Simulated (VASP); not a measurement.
# Si2W (I4/mmm) in VASP: a series of runs

Runs on Si2W. Level: PBEsol. Tasks: single point.

All numbers are computed with VASP 6.6.1; they aren't measurements. Logs are shortened: lines on timing, memory, paths and dates and some standing lists are left out, and cuts for length are marked.

## 1. The cell of the first run

It takes space group I4/mmm (No. 139, tetragonal). The conventional cell has a = 3.202 Å, b = 3.202 Å, c = 7.816 Å, α = 90.00°, β = 90.00°, γ = 90.00°. Within 3.4 Å of Si (site symmetry 4mm) lie 9 Si at 2.59 to 3.20 Å and 5 W at 2.61 Å. Within 3.4 Å of W (site symmetry 4/mmm) lie 10 Si at 2.61 Å and 4 W at 3.20 Å.

## 2. Single point, PBEsol

Input file INCAR:

```
SYSTEM = Si2W
PREC = Accurate
ENCUT = 520
EDIFF = 1E-6
ISMEAR = 0
SIGMA = 0.1
LREAL = .False.
LASPH = .True.
NELM = 100
ALGO = Normal
ISIF = 2
LWAVE = .False.
LCHARG = .False.
GGA = PS
NBANDS = 18
```

Input file KPOINTS:

```
Automatic mesh
0
Gamma
  18 18 18
  0 0 0
```

Input file POSCAR:

```
Si2W
1.0
   -1.6012497811      1.6012497811      3.9078662643
    1.6012497811     -1.6012497811      3.9078662643
    1.6012497811      1.6012497811     -3.9078662643
Si W
2 1
Direct
    0.3344989451      0.3344989451      0.0000000000
    0.6655010549      0.6655010549      0.0000000000
    0.0000000000      0.0000000000      0.0000000000
```

Potentials or basis: VASP PAW PBE potentials, release 64 (Si, W_sv).

The run is started by

```
cat potpaw_PBE.64/Si/POTCAR potpaw_PBE.64/W_sv/POTCAR > POTCAR
mpirun -np 1 vasp_std > vasp.out
```

OUTCAR:

```text
SYSTEM = Si2W
   PREC = Accurate
   ENCUT = 520
   EDIFF = 1E-6
   ISMEAR = 0
   LREAL = .False.
   LASPH = .True.
   NELM = 100
   ISIF = 2
   GGA = PS

 ion  position               nearest neighbor table
   1  0.334  0.334  0.000-   2 2.59   3 2.61   3 2.61   3 2.61   3 2.61   3 2.61   2 2.62   2 2.62
                             2 2.62   2 2.62
   2  0.666  0.666  0.000-   1 2.59   3 2.61   3 2.61   3 2.61   3 2.61   3 2.61   1 2.62   1 2.62
                             1 2.62   1 2.62
   3  0.000  0.000  0.000-   1 2.61   2 2.61   2 2.61   2 2.61   2 2.61   1 2.61   1 2.61   1 2.61
                             1 2.61   2 2.61

  LATTYP: Found a body centered tetragonal cell.
 ALAT       =     3.2024995622
 C/A-ratio  =     2.4405101006

  Lattice vectors:

 A1 = (  -1.6012497811,   1.6012497811,   3.9078662643)
 A2 = (   1.6012497811,  -1.6012497811,   3.9078662643)
 A3 = (   1.6012497811,   1.6012497811,  -3.9078662643)

Analysis of symmetry for initial positions (statically):
=====================================================================
 Subroutine PRICEL returns:
 Original cell was already a primitive cell.

 Routine SETGRP: Setting up the symmetry group for a
 body centered tetragonal supercell.

 Subroutine GETGRP returns: Found 16 space group operations
 (whereof 16 operations were pure point group operations)
 out of a pool of 16 trial point group operations.

The static configuration has the point symmetry D_4h.

Analysis of symmetry for dynamics (positions and initial velocities):
=====================================================================
 Subroutine PRICEL returns:
 Original cell was already a primitive cell.

 Routine SETGRP: Setting up the symmetry group for a
 body centered tetragonal supercell.

 Subroutine GETGRP returns: Found 16 space group operations
 (whereof 16 operations were pure point group operations)
 out of a pool of 16 trial point group operations.

The dynamic configuration has the point symmetry D_4h.

 Subroutine INISYM returns: Found 16 space group operations
 (whereof 16 operations are pure point group operations),
 and found     1 'primitive' translations

----------------------------------------------------------------------------------------

                                     Primitive cell

  volume of cell :      40.0791

  direct lattice vectors                    reciprocal lattice vectors
    -1.601249781  1.601249781  3.907866264     0.000000000  0.312256093  0.127947060
     1.601249781 -1.601249781  3.907866264     0.312256093  0.000000000  0.127947060
     1.601249781  1.601249781 -3.907866264     0.312256093  0.312256093  0.000000000

  length of vectors
     4.516571760  4.516571760  4.516571760     0.337452689  0.337452689  0.441596801

  position of ions in fractional coordinates (direct lattice)
     0.334498945  0.334498945  0.000000000
     0.665501055  0.665501055  0.000000000
     0.000000000  0.000000000  0.000000000

  ion indices of the primitive-cell ions
   primitive index   ion index
                 1           1
                 2           2
                 3           3

----------------------------------------------------------------------------------------

 KPOINTS: Automatic mesh

Automatic generation of k-mesh.
 Grid dimensions read from file:
 generate k-points for:   18   18   18

 Generating k-lattice:

  Cartesian coordinates                     Fractional coordinates (reciprocal lattice)
     0.000000000  0.017347561  0.007108170     0.055555556 -0.000000000  0.000000000
     0.017347561  0.000000000  0.007108170    -0.000000000  0.055555556  0.000000000
     0.017347561  0.017347561  0.000000000     0.000000000  0.000000000  0.055555556

  Length of vectors
     0.018747372  0.018747372  0.024533156

  Shift w.r.t. Gamma in fractional coordinates (k-lattice)
     0.000000000  0.000000000  0.000000000

 Subroutine IBZKPT returns following result:
 ===========================================

 Found    480 irreducible k-points:

 Following reciprocal coordinates:
            Coordinates               Weight
  0.000000  0.000000  0.000000      1.000000
  0.055556  0.000000 -0.000000      8.000000
  0.111111  0.000000 -0.000000      8.000000
  0.166667  0.000000  0.000000      8.000000
  0.222222  0.000000 -0.000000      8.000000
  0.277778  0.000000  0.000000      8.000000
[... 16 lines left out ...]
 -0.277778  0.055556  0.000000     16.000000
 -0.222222  0.055556  0.000000     16.000000
 [... further k-points ...]
   k-points           NKPTS =    480   k-points in BZ     NKDIM =    480   number of bands    NBANDS=     18
   number of dos      NEDOS =    301   number of ions     NIONS =      3
   total plane-waves  NPLWV =  46656
   dimension x,y,z NGX =    36 NGY =   36 NGZ =   36
   dimension x,y,z NGXF=    72 NGYF=   72 NGZF=   72
   ions per type =               2   1
   NGX,Y,Z   is equivalent  to a cutoff of  13.25, 13.25, 13.25 a.u.
   NGXF,Y,Z  is equivalent  to a cutoff of  26.50, 26.50, 26.50 a.u.
 SYSTEM =  Si2W
   PREC   = accura    normal or accurate (medium, high low for compatibility)
   ISTART =      0    job   : 0-new  1-cont  2-samecut
   ICHARG =      2    charge: 1-file 2-atom 10-const
   ISPIN  =      1    spin polarized calculation?
   LNONCOLLINEAR =      F non collinear calculations
   LSORBIT =      F    spin-orbit coupling
   LASPH  =      T    aspherical Exc in radial PAW
   ENCUT  =  520.0 eV  38.22 Ry    6.18 a.u.   8.40  8.40  8.40*2*pi/ulx,y,z
   NELM   =    100;   NELMIN=  2; NELMDL= -5     # of ELM steps
   EDIFF  = 0.1E-05   stopping-criterion for ELM
   LREAL  =      F    real-space projection
   EDIFFG = 0.1E-04   stopping-criterion for IOM
   NSW    =      0    number of steps for IOM
   IBRION =     -1    ionic relax: 0-MD 1-quasi-New 2-CG
   NFREE  =      0    steps in history (QN), initial steepest desc. (CG)
   ISIF   =      2    stress and relaxation
   ISYM   =      2    0-nonsym 1-usesym 2-fastsym
   POTIM  = 0.5000    time-step for ionic-motion
   TEBEG  =    0.0;   TEEND  =   0.0 temperature during run
   PSTRESS=    0.0 pullay stress
   NELECT =      22.0000    total number of electrons
   NUPDOWN=      -1.0000    fix difference up-down
   EMIN   =  10.00;   EMAX   =-10.00  energy-range for DOS
   EFERMI =   0.00;   METHOD = LEGACY
   ISMEAR =     0;   SIGMA  =   0.10  broadening in eV -4-tet -1-fermi 0-gaus
   EFERMI_NEDOS =   21; number of points for ismear=-14 and -15
   IALGO  =     38    algorithm
   IMIX   =      4    mixing-type and parameters
     AMIX     =   0.40;   BMIX     =  1.00
     AMIX_MAG =   1.60;   BMIX_MAG =  1.00
  volume/ion in A,a.u.               =      13.36        90.16
  Fermi-wavevector in a.u.,A,eV,Ry     =   1.340427  2.533039 24.446187  1.796744
  Thomas-Fermi vector in A             =   2.468741
   LORBIT       =      0    0 simple, 1 ext, 2 COOP (PROOUT), +10 PAW based schemes
   GGA     = PS    functional components
   LHFCALC =     F    Hartree Fock is set to
   AEXX    =    0.0000 exact exchange contribution
   IVDW    =     0    specifies the selected vdW correction
   LEPSILON=     F    determine dielectric tensor
   LRPA    =     F    only Hartree local field effects (RPA)
 non-spin polarized calculation
 Gauss-broadening in eV      SIGMA  =   0.10
  energy-cutoff  :      520.00
  volume of cell :       40.08
 maximum number of plane-waves:      1104
 NGX is ok and might be reduce to    36

 number of electron      21.9999999 magnetization

 Free energy of the ion-electron system (eV)
  ---------------------------------------------------
  ext. energy  EPLUGINS =         0.00000000
  ---------------------------------------------------
  free energy    TOTEN  =       -26.64072139 eV

  energy without entropy =      -26.63983223  energy(sigma->0) =      -26.64027681

 E-fermi :  11.9885     XC(G=0): -12.6486

 val. band max:       11.9623194551   @ k =  -0.3889   0.5000   0.3333
 cond. band min:      12.0400107813   @ k =  -0.3889  -0.4444   0.3333
 fundamental gap:      0.0776913262
 Fermi energy:        11.9885160326

 k-point     1 :       0.0000    0.0000    0.0000
  band No.  band energies     occupation
      1     -61.7972      2.00000
      2     -26.0731      2.00000
      3     -26.0431      2.00000
      4     -26.0431      2.00000
      5      -2.1588      2.00000
      6       5.0683      2.00000
[... 10 lines left out ...]
     17      17.7374      0.00000
     18      17.7374      0.00000

 k-point     2 :       0.0556    0.0000   -0.0000
  band No.  band energies     occupation
      1     -61.7970      2.00000
      2     -26.0726      2.00000
      3     -26.0501      2.00000
      4     -26.0424      2.00000
      5      -2.0991      2.00000
      6       5.0753      2.00000
[... 10 lines left out ...]
     17      17.7413      0.00000
     18      17.9643      0.00000

 k-point     3 :       0.1111    0.0000   -0.0000
  band No.  band energies     occupation
      1     -61.7963      2.00000
      2     -26.0713      2.00000
      3     -26.0700      2.00000
      4     -26.0406      2.00000
      5      -1.9213      2.00000
      6       5.0867      2.00000
[... 10 lines left out ...]
     17      17.7984      0.00000
     18      18.5158      0.00000

 k-point     4 :       0.1667    0.0000    0.0000
  band No.  band energies     occupation
      1     -61.7952      2.00000
      2     -26.1009      2.00000
      3     -26.0687      2.00000
      4     -26.0378      2.00000
      5      -1.6294      2.00000
      6       5.0679      2.00000
[... 375 lines left out ...]
      4     -26.0339      2.00000
      5      -0.1859      2.00000
      6       4.2564      2.00000
[... 10 lines left out ...]
     17      19.3627      0.00000
     18      20.2967      0.00000

 k-point    23 :      -0.2778    0.0556    0.0000
  band No.  band energies     occupation
      1     -61.7923      2.00000
      2     -26.1769      2.00000
      3     -26.0614      2.00000
      4     -26.0374      2.00000
      5      -0.7584      2.00000
      6       4.8410      2.00000
[... 10 lines left out ...]
     17      19.0812      0.00000
     18      20.1239      0.00000

 k-point    24 :      -0.2222    0.0556    0.0000
  band No.  band energies     occupation
      1     -61.7937      2.00000
      2     -26.1375      2.00000
      3     -26.0645      2.00000
      4     -26.0412      2.00000
      5      -1.2411      2.00000
      6       5.2166      2.00000
[... 10 lines left out ...]
     17      18.3719      0.00000
     18      20.2401      0.00000

 [... further k-points ...]

------------------------ aborting loop because EDIFF is reached ----------------------------------------

  FORCE on cell =-STRESS in cart. coord.  units (eV):
  Direction    XX          YY          ZZ          XY          YZ          ZX
  --------------------------------------------------------------------------------------
  -------------------------------------------------------------------------------------
  Total        0.0858630      0.0858630      0.0695122      0.0000000      0.0000000     -0.0000000
  in kB        3.4324078      3.4324078      2.7787770      0.0000000      0.0000000     -0.0000000
  external PRESSURE =       3.2145309 kB  Pullay stress =       0.0000000 kB

 VOLUME and BASIS-vectors are now :
 -----------------------------------------------------------------------------
  energy-cutoff  :      520.00
  volume of cell :       40.08
      direct lattice vectors                 reciprocal lattice vectors
    -1.601249781  1.601249781  3.907866264     0.000000000  0.312256093  0.127947060
     1.601249781 -1.601249781  3.907866264     0.312256093  0.000000000  0.127947060
     1.601249781  1.601249781 -3.907866264     0.312256093  0.312256093  0.000000000

 POSITION                                       TOTAL-FORCE (eV/Angst)
 -----------------------------------------------------------------------------------
      0.00000      0.00000      2.61435         0.000000      0.000000     -0.001322
      0.00000      0.00000      5.20138         0.000000      0.000000      0.001322
      0.00000      0.00000      0.00000        -0.000000     -0.000000      0.000000
 -----------------------------------------------------------------------------------
    total drift:                                0.000000     -0.000000      0.000000

  FREE ENERGIE OF THE ION-ELECTRON SYSTEM (eV)
  ---------------------------------------------------
  free  energy   TOTEN  =       -26.6407213898 eV

  energy  without entropy=      -26.6398322276  energy(sigma->0) =      -26.64027681
```

It took 4.2 min on 1 thread of AMD EPYC 9R45 (Zen 5), shared host; peak memory 0.43 GiB.

Results:

| Quantity | Value |
| --- | --- |
| Free energy | -26.6407 eV |
| Pressure | 0.3 GPa |
| Band gap on the k mesh | zero (bands 11 and 12 overlap by 1.30 eV) |

Caveat: the PAW data sets were made with another functional, which shifts forces and pressure a little; spin-orbit coupling is left out, which moves the levels of the heavy elements.

[end of part 1 of 2]

The gap in the log of VASP goes by the Fermi energy; the results here count the filled bands.